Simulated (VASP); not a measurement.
Runs of VASP 6.6.1 on SiC. The structure is that of space group F-43m (No. 216), or close to it. The cells are those of the table. 

```csv
task,cell,smearing,gap on the mesh (eV),pressure (GPa)
single point,"a = 3.101 Å, angles 60.0°, 2 atoms",gaussian 0.01 eV,(a),-4.0
single point,"a = 3.141 Å, angles 60.0°, 2 atoms",gaussian 0.02 eV,1.28,-11.3
single point,"a = 3.050 Å, angles 60.0°, 2 atoms",gaussian 0.02 eV,1.21,7.4
single point,"a = 3.171 Å, angles 60.0°, 2 atoms",gaussian 0.02 eV,1.31,-16.0
single point,"a = 2.985 Å, angles 60.0°, 2 atoms",gaussian 0.02 eV,(b),25.4
single point,"a = 3.018 Å, angles 60.0°, 2 atoms",gaussian 0.02 eV,1.18,15.7
single point,"a = 3.081 Å, angles 60.0°, 2 atoms",gaussian 0.02 eV,1.23,0.2
single point,"a = 3.111 Å, angles 60.0°, 2 atoms",gaussian 0.02 eV,1.26,-6.0
single point,"a = 3.060 Å, angles 60.0°, 2 atoms",gaussian 0.01 eV,1.21,4.9
relaxation of cell and atoms,"relaxed from a = 3.082 Å, angles 60.0°, 2 atoms",gaussian 0.02 eV,1.23,0.0
```

Alike in all rows: level PBEsol; potentials or basis VASP PAW PBE potentials, release 64 (Si, C); no spin polarisation; k mesh 10 × 10 × 10; cutoff (eV) 600.

Problem. Estimate the missing entries.

Solution. (a) 1.25; (b) 1.14.

Caveats: the PAW data sets were made with another functional, which shifts forces and pressure a little; the cell stands under tension (at least some runs); the cell stands under pressure (at least some runs).

A k mesh can miss the band edges.

Wall-clock times with 2 atoms in the input: PBEsol single point (9 runs), 6.1 to 14 s each; PBEsol cell relaxation, 19 s. They ran on one MPI rank of Intel Xeon Platinum 8259CL (Skylake/Cascade Lake). Launch command: `mpirun -np 1 vasp_std > vasp.out`. This isn't a like-for-like benchmark. The hosts were shared, so the times are rough.
